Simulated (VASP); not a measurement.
Set up this calculation in VASP 6.6.1, as the native input.

```yaml
Task: single point
Functional: LDA
Potentials_or_basis: VASP PAW LDA potentials, release 64 (Rb_sv, Zn, Cl)
Cutoff: 500 eV
k_mesh: 4 × 4 × 4
Occupations: gaussian, width 0.05 eV
Spin: no spin polarisation
Dipole_correction: no
Further_INCAR_settings: ALGO = Normal; EDIFF = 1e-06; NBANDS = 29
```

The structure of RbZnCl3 lies in POSCAR:

```
RbZnCl3
1.0
    5.0189352108      0.0000000000      0.0000000000
    0.0000000000      5.0189352108      0.0000000000
    0.0000000000      0.0000000000      5.0189352108
Rb Zn Cl
1 1 3
Direct
    0.0000000000      0.0000000000      0.0000000000
    0.5000000000      0.5000000000      0.5000000000
    0.5000000000      0.5000000000      0.0000000000
    0.5000000000      0.0000000000      0.5000000000
    0.0000000000      0.5000000000      0.5000000000
```

One way to write it, as run:

INCAR

```
  PREC = Accurate
  ENCUT = 500
  EDIFF = 1E-6
  ISMEAR = 0
  SIGMA = 0.05
  LREAL = F
  LASPH = T
  NELM = 120
  ALGO = Normal
  ISIF = 2
  LWAVE = F
  LCHARG = F
  GGA = CA
  NBANDS = 29
  GGA_COMPAT = F
```

KPOINTS

```
Automatic mesh
0
Gamma
  4 4 4
```

Potentials or basis: VASP PAW LDA potentials, release 64 (Rb_sv, Zn, Cl).

Run with:

```console
$ cat potpaw_LDA.64/Rb_sv/POTCAR potpaw_LDA.64/Zn/POTCAR potpaw_LDA.64/Cl/POTCAR > POTCAR
$ mpirun -np 1 vasp_std > vasp.out
```

Results of the run:

```
Pressure               : -4.5 GPa
Band gap on the k mesh : 1.09 eV (least direct gap 1.52 eV)
```

Caveat: the cell stands under tension.

Run time: 34 s on 1 thread of Intel Xeon 8481C (shared host), peak memory 0.21 GiB.
